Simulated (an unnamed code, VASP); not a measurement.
One calculation of BAs, two programs

The input INCAR:

```
SYSTEM = BAs
PREC = Accurate
ENCUT = 520
EDIFF = 1E-6
ISMEAR = -1
SIGMA = 0.05
LREAL = .False.
LASPH = .True.
NELM = 150
ALGO = Normal
ISIF = 2
LWAVE = .False.
LCHARG = .False.
LNONCOLLINEAR = .True.
MAGMOM = 0 0 0 0 0 0
LORBIT = 11
LSORBIT = .True.
GGA_COMPAT = .False.
LORBMOM = .True.
GGA = PS
NBANDS = 20
```

KPOINTS

```
regular mesh
0
Gamma
  10 10 10
  0 0 0
```

File POSCAR:

```
BAs
1.0
    0.0000000000      2.3885000000      2.3885000000
    2.3885000000      0.0000000000      2.3885000000
    2.3885000000      2.3885000000      0.0000000000
As B
1 1
Direct
    0.7500000000      0.7500000000      0.7500000000
    0.0000000000      0.0000000000      0.0000000000
```

File input.yaml:

```yaml
crystal:
  lattice:
    - [0.0, 2.3885, 2.3885]
    - [2.3885, 0.0, 2.3885]
    - [2.3885, 2.3885, 0.0]
  atoms:
    - { symbol: As, position: [0.75, 0.75, 0.75] }
    - { symbol: B, position: [0.0, 0.0, 0.0] }
hamiltonian:
  xc: pbesol
  pseudopotentials: { kind: paw_fr }
magnetization:
  noncollinear: true
  spin_orbit: true
kpoints:
  mp_grid: { grid: [10, 10, 10] }
  band_path:
    path:
      - [[0.0, 0.0, 0.0], [0.5, 0.0, 0.5], [0.5, 0.25, 0.75], [0.375, 0.375, 0.75], [0.0, 0.0, 0.0], [0.5, 0.5, 0.5], [0.625, 0.25, 0.625], [0.5, 0.25, 0.75], [0.5, 0.5, 0.5], [0.375, 0.375, 0.75]]
      - [[0.625, 0.25, 0.625], [0.5, 0.0, 0.5]]
    npoints: 14
scf:
  occupations: { method: fermi_dirac, width: 0.05 }
  n_extra_bands: 6
output:
  forces: true
  stress: true
  eigenvalues: true
  fatbands: false
```

Alike in both runs: functional PBEsol; k mesh 10 × 10 × 10; occupations fermi-dirac, width 0.05 eV; non-collinear spin, spin-orbit coupling.

|  | VASP | unnamed code |
| --- | --- | --- |
| version | VASP 6.6.1 | unnamed code |
| potentials or method | VASP PAW PBE potentials, release 64 (As, B) | unnamed-code PAW |
| plane-wave cutoff (eV) | 520 | 420 |
| valence electrons in the cell | 8 | 18 |
| task | single point | band structure |

```tsv
	VASP	unnamed code	unnamed code less VASP
pressure (GPa)	0.1	-0.8	-0.89
```

VASP's potentials were made for PBE, not for PBEsol. VASP's potentials hold 8 valence electrons a cell and the unnamed code's 18, so a difference there can come from the potentials and not from the codes.

Cost of the runs:

- unnamed code: 15 s of wall time on 1 thread of an Intel Xeon at 2.3 GHz, started by `dft run input.yaml --threads 1 --pin off --max-ram 3584MiB --backend cpu --events-out ev --progress --plain --runs-dir out`.

Each time is that of a single run on a shared host, so it is rough. A run may also have computed things that aren't shown. The unnamed code was a development build. These times show the scale of the cost.
